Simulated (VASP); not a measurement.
Crystal: SiO2.

```
Si O
1.0
    -2.47196    2.47196    3.65784
     2.47196   -2.47196    3.65784
     2.47196    2.47196   -3.65784
Si O
2 4
Direct
  0.00000 0.00000 0.00000
  0.75000 0.25000 0.50000
  0.97336 0.62500 0.84836
  0.37500 0.22336 0.34836
  0.77664 0.12500 0.15164
  0.87500 0.02664 0.65164
```

Base run:

- Program: VASP 6.6.1
- Functional: PBE0
- Potentials or basis: VASP PAW PBE potentials, release 64 (Si, O)
- Cutoff: 520 eV
- k mesh: 4 × 4 × 4
- Occupations: gaussian, width 0.01 eV
- Spin: no spin polarisation

Its results: band gap on the k mesh 8.50 eV; pressure -0.2 GPa; largest force 0.082 eV/Å.

Q: The run is repeated on the same cell with these changes: functional from PBE0 to HF; share of exact exchange from 0.25 to 1. What comes out?

A: Band gap on the k mesh 15.99 eV; pressure -4.9 GPa; largest force 0.515 eV/Å.

Caveats: the PAW data sets were made with another functional, which shifts forces and pressure a little; the cell stands under tension (at least some runs).

Wall-clock times with 6 atoms in the input: PBE0 single point, 11 min; HF single point, 17 min. They ran on one MPI rank of Intel Xeon 6975P-C (Granite Rapids). Launch command: `mpirun -np 1 vasp_std > vasp.out`. The times give a sense of scale, and aren't a controlled comparison. The hosts were shared, so the times are rough.
